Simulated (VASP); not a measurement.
PtBr: single point with PBE

Crystal: PtBr.

```xyz
2
Lattice="0.0000 2.9912 2.9912 2.9912 0.0000 2.9912 2.9912 2.9912 0.0000" Properties=species:S:1:pos:R:3 pbc="T T T"
Pt    0.0000    0.0000    0.0000
Br    2.9912    2.9912    2.9912
```

The cell was generated, and may not be a known phase.

```json
{
 "Program": "VASP 6.6.1",
 "Task": "single point",
 "Functional": "PBE",
 "Potentials or basis": "VASP PAW PBE potentials, release 64 (Pt, Br)",
 "Cutoff": "500 eV",
 "k mesh": "6 × 6 × 6",
 "Occupations": "gaussian, width 0.1 eV",
 "Spin": "collinear spin",
 "Starting moments": "[1.0, 0.0] μB",
 "Dipole correction": "no",
 "Further INCAR settings": "ALGO = Normal; EDIFF = 1e-06; NBANDS = 20"
}
```

* Pressure: -11.1 GPa
* Net moment: 0.28 μB per cell
* Site moments: Pt +0.22; Br +0.05 μB
* Valence electrons inside the program's atomic spheres: Pt 8.75; Br 4.67

Levels at points of the mesh, in eV from the Fermi level:
Spin up:
| k point | band 5 | band 6 | band 7 | band 8 | band 9 | band 10 | band 11 | band 12 | band 13 | band 14 |
| --- | --- | --- | --- | --- | --- | --- | --- | --- | --- | --- |
| (0.00, 0.00, 0.00) | -1.63 | -1.63 | -1.50 | -1.50 | -1.50 | -1.06 | 9.97 | 9.97 | 9.97 | 10.42 |
| (0.50, 0.00, 0.00) | -1.05 | -1.05 | -0.92 | 0.53 | 0.53 | 3.18 | 3.92 | 6.14 | 6.14 | 11.72 |
| (0.50, 0.50, 0.00) | -1.91 | -1.39 | -1.07 | -0.88 | -0.88 | -0.15 | 7.54 | 7.60 | 9.65 | 9.65 |
Spin down:
| k point | band 5 | band 6 | band 7 | band 8 | band 9 | band 10 | band 11 | band 12 | band 13 | band 14 |
| --- | --- | --- | --- | --- | --- | --- | --- | --- | --- | --- |
| (0.00, 0.00, 0.00) | -1.43 | -1.43 | -1.43 | -1.42 | -1.42 | -1.01 | 10.00 | 10.00 | 10.00 | 10.43 |
| (0.50, 0.00, 0.00) | -0.96 | -0.96 | -0.84 | 0.71 | 0.71 | 3.20 | 3.99 | 6.17 | 6.17 | 11.75 |
| (0.50, 0.50, 0.00) | -1.84 | -1.17 | -0.84 | -0.79 | -0.79 | -0.09 | 7.57 | 7.63 | 9.69 | 9.69 |

It took 26 s on 1 thread of Intel(R) Xeon(R) Processor (Emerald Rapids), with other jobs on the host, peak memory 0.21 GiB.

Caveat: the cell stands under tension; a moment this small can come from the mesh or the smearing; spin-orbit coupling is left out, which moves the levels of the heavy elements.
